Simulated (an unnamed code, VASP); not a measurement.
HfMg6Ga: VASP beside the unnamed code

INCAR

```
SYSTEM = HfMg6Ga
PREC = Accurate
ENCUT = 520
EDIFF = 1E-6
ISMEAR = -1
SIGMA = 0.05
LREAL = .FALSE.
LASPH = .TRUE.
NELM = 100
ALGO = Fast
ISIF = 2
LWAVE = .FALSE.
LCHARG = .FALSE.
GGA = PE
NBANDS = 28
```

The input KPOINTS:

```
regular mesh
0
G
  6 5 5
  0 0 0
```

The input POSCAR:

```
HfMg6Ga
1.0
    4.9995320000      0.0000000000      0.0000000000
    0.0000000000      2.9990610000      5.6605095000
    0.0000000000     -2.9990610000      5.6605095000
Hf Ga Mg
1 1 6
Direct
    0.5002760000      0.6740900000      0.6805030000
    0.5029000000      0.1594690000      0.1670190000
   -0.0033330000      0.8266550000      0.8276750000
   -0.0075900000      0.3083490000      0.3193230000
   -0.0154030000      0.3320110000      0.8259580000
    0.0027810000      0.8220970000      0.3376070000
    0.4959540000      0.1782620000      0.6742590000
    0.4914260000      0.6709910000      0.1795370000
```

The input input.yaml:

```yaml
crystal:
  lattice:
    - [4.999532, 0.0, 0.0]
    - [0.0, 2.999061, 5.6605095]
    - [0.0, -2.999061, 5.6605095]
  atoms:
    - { symbol: Hf, position: [0.500276, 0.67409, 0.680503] }
    - { symbol: Ga, position: [0.5029, 0.159469, 0.167019] }
    - { symbol: Mg, position: [-0.003333, 0.826655, 0.827675] }
    - { symbol: Mg, position: [-0.00759, 0.308349, 0.319323] }
    - { symbol: Mg, position: [-0.015403, 0.332011, 0.825958] }
    - { symbol: Mg, position: [0.002781, 0.822097, 0.337607] }
    - { symbol: Mg, position: [0.495954, 0.178262, 0.674259] }
    - { symbol: Mg, position: [0.491426, 0.670991, 0.179537] }
hamiltonian:
  xc: pbe
  pseudopotentials: { kind: paw }
kpoints:
  mp_grid: { grid: [6, 5, 5] }
scf:
  occupations: { method: fermi_dirac, width: 0.05 }
output:
  forces: true
  stress: true
  eigenvalues: true
```

Change from the starting cell: atoms moved at random, drawn with an rms of 0.05 Å.

Alike in both runs: task single point; functional PBE; k mesh 6 × 5 × 5; occupations fermi-dirac, width 0.05 eV; no spin polarisation.

```csv
,VASP,unnamed code
version,VASP 6.6.1,unnamed code
potentials or method,"VASP PAW PBE potentials, release 64 (Hf_pv, Ga_d, Mg)",unnamed-code PAW
plane-wave cutoff (eV),520,420
valence electrons in the cell,35,99
```

VASP gave:

| Property | Result |
| --- | --- |
| gap on the k mesh at the Fermi level (eV) | none |
| pressure (GPa) | 0.1 |
| traceless stress, the component that is largest in VASP (GPa) | -0.26 |
| rms of the force components (eV/Å) | 0.117 |

**Question.** Which values does the unnamed code return?

**Answer.** gap on the k mesh at the Fermi level (eV): none; pressure (GPa): 0.2; traceless stress, the component that is largest in VASP (GPa): -0.26; rms of the force components (eV/Å): 0.117.

Atom by atom the forces differ by 0.000 eV/Å (rms over components). A gap of «none» marks a metal or a gap that the smearing closes. VASP's potentials hold 35 valence electrons a cell and the unnamed code's 99, so a difference there can come from the potentials and not from the codes.

Neither program's run includes spin-orbit coupling.

Time and hardware:

|  | VASP | unnamed code |
| --- | --- | --- |
| wall time | not given | 16 s |
| run on | 1 core | 4 threads |
| processor | Intel Xeon Platinum 8259CL (Skylake/Cascade Lake) | Arm Neoverse V1 |
| launch command | `mpirun -np 1 vasp_std > vasp.out` | `dft run input.yaml --threads 4 --pin off --max-ram 10240MiB --backend cpu --events-out ev --progress --plain --runs-dir out` |

Each run was timed once on a shared host, so it is rough. A run may also have computed things that aren't shown. The unnamed code was a development build.
